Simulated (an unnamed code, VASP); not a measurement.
## Two plane-wave programs on TaN

File INCAR:

```
SYSTEM = TaN
PREC     = Accurate       ! precision mode
ENCUT    = 600            ! plane-wave cutoff, eV
EDIFF    = 1E-6           ! SCF threshold, eV
ISMEAR   = 0              ! smearing method
SIGMA    = 0.15           ! smearing width, eV
LREAL    = .FALSE.        ! projectors in reciprocal space
LASPH    = .TRUE.         ! aspherical terms in the spheres
NELM     = 120            ! most SCF steps
ALGO     = Normal         ! electronic algorithm
ISIF     = 2              ! what is computed and relaxed
LWAVE    = .FALSE.        ! write WAVECAR
LCHARG   = .FALSE.        ! write CHGCAR
NBANDS   = 16             ! bands
GGA_COMPAT= .FALSE.
```

KPOINTS

```
regular mesh
0
G
  18 18 18
  0 0 0
```

File POSCAR:

```
TaN
1.0
    0.0000000000      2.1375325951      2.1375325951
    2.1375325951      0.0000000000      2.1375325951
    2.1375325951      2.1375325951      0.0000000000
Ta N
1 1
Direct
    0.4978278253      0.5021721747      0.5021721747
    0.0280609990     -0.0280609990     -0.0280609990
```

Input for the unnamed code:

```yaml
crystal:
  lattice:
    - [0.0, 2.1375325951, 2.1375325951]
    - [2.1375325951, 0.0, 2.1375325951]
    - [2.1375325951, 2.1375325951, 0.0]
  atoms:
    - { symbol: Ta, position: [0.4978278253, 0.5021721747, 0.5021721747] }
    - { symbol: "N", position: [0.028060999, -0.028060999, -0.028060999] }
basis:
  ecutwfc: 520.0
kpoints:
  mp_grid: { grid: [18, 18, 18] }
hamiltonian:
  xc: lda
  pseudopotentials: { kind: paw, paw: { folder: soft_1 } }
scf:
  occupations: { method: gaussian, width: 0.15 }
output:
  forces: true
  stress: true
  eigenvalues: true
```

Change from the starting cell: mode 4 frozen in at -0.122 Å, equal normal strain along x, y and z -0.0167.

Alike in both runs: task single point; functional LDA; k mesh 18 × 18 × 18; occupations gaussian, width 0.15 eV; no spin polarisation.

|  | VASP | unnamed code |
| --- | --- | --- |
| version | VASP 6.6.1 | unnamed code |
| potentials or method | VASP PAW LDA potentials, release 64 (Ta_sv_GW, N), cutoff 600 eV | scalar-relativistic, plane waves, PAW |
| valence electrons in the cell | 18 | 18 |

The unnamed code gave:

* gap on the k mesh at the Fermi level (eV): none
* pressure (GPa): 24.9
* traceless stress, the component that is largest in VASP (GPa): 7.51
* rms of the force components (eV/Å): 0.964

Problem. Which values does VASP return?

Solution. gap on the k mesh at the Fermi level (eV): none; pressure (GPa): 26.7; traceless stress, the component that is largest in VASP (GPa): 7.61; rms of the force components (eV/Å): 0.978.

LDA's correlation is that of Perdew and Zunger in VASP and of Perdew and Wang (1992) in the unnamed code. Atom by atom the forces differ by 0.014 eV/Å (rms over components). A gap of «none» marks a metal or a gap that the smearing closes.

Neither program's run includes spin-orbit coupling.

Time and hardware:

|  | unnamed code | VASP |
| --- | --- | --- |
| wall time | 10 s | not given |
| run on | 1 thread | 1 core |
| processor | AMD EPYC 7R43 (Zen 3) | Intel Xeon Platinum 8488C (Sapphire Rapids) |
| launch command | `dft run input.yaml --threads 1 --pin off --max-ram 2048MiB --backend cpu --events-out ev --progress --plain --runs-dir out` | `mpirun -np 1 vasp_std > vasp.out` |

Each time is that of a single run on a host shared with other jobs, which can slow it. A run may also have computed things that aren't shown. The unnamed code was a development build.
